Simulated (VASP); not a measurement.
A run of VASP 6.6.1 is set up as follows.

POSCAR

```
Be
1.0
    2.2684238240      0.0000000000      0.0000000000
   -1.1342119121      1.9645126582      0.0000000000
    0.0000000000      0.0000000000      3.5522332234
Be
2
Direct
    0.3333333333      0.6666666667      0.2500000000
    0.6666666667      0.3333333333      0.7500000000
```

File INCAR.step1:

```
  PREC = Accurate
  ENCUT = 580
  ISMEAR = -1
  SIGMA = 0.05
  LREAL = F
  LASPH = T
  NELM = 120
  NBANDS = 9
  GGA = PE
  ALGO = Normal
  EDIFF = 1E-5
  LWAVE = T
  LCHARG = F
  GGA_COMPAT = F
```

File INCAR.step2:

```
  PREC = Accurate
  ENCUT = 580
  EDIFF = 1E-8
  ISMEAR = -1
  SIGMA = 0.05
  LREAL = F
  LASPH = T
  NELM = 120
  ALGO = Normal
  ISIF = 2
  LWAVE = F
  LCHARG = F
  METAGGA = R2SCAN
  LMIXTAU = T
  LEFG = T
  NBANDS = 9
  ISTART = 1
  GGA_COMPAT = F
```

Contents of KPOINTS:

```
Automatic mesh
0
Gamma
  16 16 9
```

Potentials or basis: VASP PAW PBE potentials, release 64 (Be).

Command:

```bash
$ cat potpaw_PBE.64/Be/POTCAR > POTCAR
$ cp INCAR.step1 INCAR
$ mpirun -np 1 vasp_std > vasp.out
$ cp INCAR.step2 INCAR
$ mpirun -np 1 vasp_std > vasp.out
```

Q: What does it give for the band gap on the k mesh?

A: Zero (bands 2 and 3 overlap by 1.75 eV).

Q: Estimate the pressure.

A: 0.1 GPa.

Stress tensor (GPa, compression positive):
```
-0.39  0.00  0.00
 0.00 -0.39  0.00
 0.00  0.00  1.22
```

Caveat: without QUAD_EFG the Cq values of the log hold for a quadrupole moment of 1 mb, not for the nuclei; the PAW data sets were made with another functional, which shifts forces and pressure a little.

Time and hardware: the VASP run behind this (2 atoms in its input) needed 57 s of wall time on one MPI rank of Intel Xeon 8481C. The host was shared with other jobs.
